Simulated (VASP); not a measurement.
Input of a VASP 6.6.1 run:

INCAR

```
ALGO = Normal ; EDIFF = 1E-6
ENCUT = 650 ; GGA = PE
GGA_COMPAT = False ; ISIF = 2
ISMEAR = -1 ; LASPH = True
LCHARG = True ; LELF = True
LREAL = Auto ; LVHAR = True
LWAVE = False ; NBANDS = 88
NELECT = 130.0 ; NELM = 120
PREC = Accurate ; SIGMA = 0.01
```

KPOINTS

```
k-points
0
Gamma
  1 1 1
```

Contents of POSCAR:

```
LiB16N16
1.0
   -3.6241103800      3.6241103800     -3.6241103800
    3.6241103800      3.6241103800      3.6241103800
    3.6241103800     -3.6241103800     -3.6241103800
B N Li
16 16 1
Direct
   -0.0000742251     -0.0011495235     -0.0058182555
    0.0055547425      0.2515955378      0.7524853589
   -0.0004363830      0.4986758985      0.4939866098
   -0.0060558310      0.7457879911      0.2466688115
    0.2472214988     -0.0011470401      0.7468751545
    0.2524454015      0.2513838996      0.4991884381
    0.2457593469      0.4948705508      0.2466435639
    0.2207841142      0.7346921646     -0.0321451302
    0.4997732713      0.0137693102      0.5256089910
    0.4997411254      0.2484002709      0.2466668799
    0.4997360207      0.4948835195     -0.0073052411
    0.4997378143      0.7457842661      0.7409298334
    0.7787563579      0.0137499951      0.2470014448
    0.7522730309      0.2513754838     -0.0005926972
    0.7470444374      0.4986974210      0.7464929918
    0.7537314578      0.7488425339      0.5006274119
    0.0080338337      0.0009229851      0.2466653623
    0.0002588221      0.2485625176     -0.0025404855
   -0.0085738283      0.4926116516      0.7383534770
   -0.0007753627      0.7480568238      0.4969579597
    0.2473372514     -0.0036134385     -0.0057313376
    0.2505929469      0.2486127368      0.7472298622
    0.2494532189      0.4977672617      0.4958208530
    0.2347961046      0.7408598852      0.2464555177
    0.4997517487      0.0008929088      0.7549227847
    0.4997433329      0.2487897457      0.4990873098
    0.4997404356      0.5004222581      0.2466914377
    0.4996891127      0.7409083109     -0.0181721838
    0.7646869740      0.0058223944      0.5113516990
    0.7521603136      0.2488159591      0.2466824700
    0.7488844752      0.4977718146     -0.0036248896
    0.7500304116      0.7480697925      0.7461115188
    0.4997088416     -0.1282456800      0.2466496343
```

Potentials or basis: VASP PAW PBE potentials, release 64 (B, N, Li_sv).

Run with:

```console
$ cat potpaw_PBE.64/B/POTCAR potpaw_PBE.64/N/POTCAR potpaw_PBE.64/Li_sv/POTCAR > POTCAR
$ mpirun -np 1 vasp_gam > vasp.out
```

(1) Estimate the largest force.

Results:

(1) 0.098 eV/Å.

Caveat: the k points lie up to 1.23 Å⁻¹ apart, too coarse for converged energies, forces and pressures; the cell carries a net charge on a neutralising background, which shifts energy and pressure.

Run time: the PBE single point behind this (33 atoms in its input) took 3 min on one MPI rank of Intel Xeon (Emerald Rapids). The host was shared with other jobs, which can slow a run.
